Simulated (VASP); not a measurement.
Input of a VASP 6.6.1 run:

INCAR

```
SYSTEM = BaTiO3
PREC     = Accurate       ! precision mode
ENCUT    = 1340           ! plane-wave cutoff, eV
EDIFF    = 1E-6           ! SCF threshold, eV
ISMEAR   = 0              ! smearing method
SIGMA    = 0.02           ! smearing width, eV
LREAL    = .FALSE.        ! projectors in reciprocal space
LASPH    = .TRUE.         ! aspherical terms in the spheres
NELM     = 120            ! most SCF steps
ALGO     = Normal         ! electronic algorithm
ISIF     = 2              ! what is computed and relaxed
LWAVE    = .FALSE.        ! write WAVECAR
LCHARG   = .FALSE.        ! write CHGCAR
GGA      = PS             ! functional
NBANDS   = 28             ! bands
GGA_COMPAT= .FALSE.
```

Contents of KPOINTS:

```
regular mesh
0
G
  6 6 6
  0 0 0
```

POSCAR

```
BaTiO3
1.0
    4.0054275000      0.0000000000      0.0000000000
    0.0000000000      2.8510845000      2.8169104725
    0.0000000000     -2.8510845000      2.8169104725
Ba Ti O
1 1 3
Direct
    0.0000000000      0.0000000000      0.0000000000
    0.5000000000      0.5124000000      0.5124000000
    0.0000000000      0.4874000000      0.4874000000
    0.5000000000      0.5052400000      0.9918400000
    0.5000000000      0.9918400000      0.5052400000
```

Potentials or basis: VASP PAW PBE potentials, release 64 (Ba_sv, Ti_sv, O_h).

Run with:

```bash
$ cat potpaw_PBE.64/Ba_sv/POTCAR potpaw_PBE.64/Ti_sv/POTCAR potpaw_PBE.64/O_h/POTCAR > POTCAR
$ mpirun -np 1 vasp_std > vasp.out
```

Question: What does it give for the largest force?

Answer: 0.267 eV/Å.

Question: Predict the pressure.

Answer: -2.3 GPa.

Question: What does it give for the band gap on the k mesh?

Answer: 1.82 eV (least direct gap 2.04 eV).

Forces in eV/Å, atoms in the order of the input:
```
Ba   0.000  0.000  0.138
Ti   0.000  0.000  0.152
O    0.000  0.000  0.244
O    0.000  0.015 -0.267
O    0.000 -0.015 -0.267
```

Caveat: the PAW data sets were made with another functional, which shifts forces and pressure a little; spin-orbit coupling is left out, which moves the levels of the heavy elements. A hybrid or GW would open this gap; PBEsol tends to underestimate it.

The PBEsol single point behind this (5 atoms in its input) took 6.2 min (wall time) on one MPI rank of Intel Xeon Platinum 8375C (Ice Lake). The host was shared, so the time is rough.
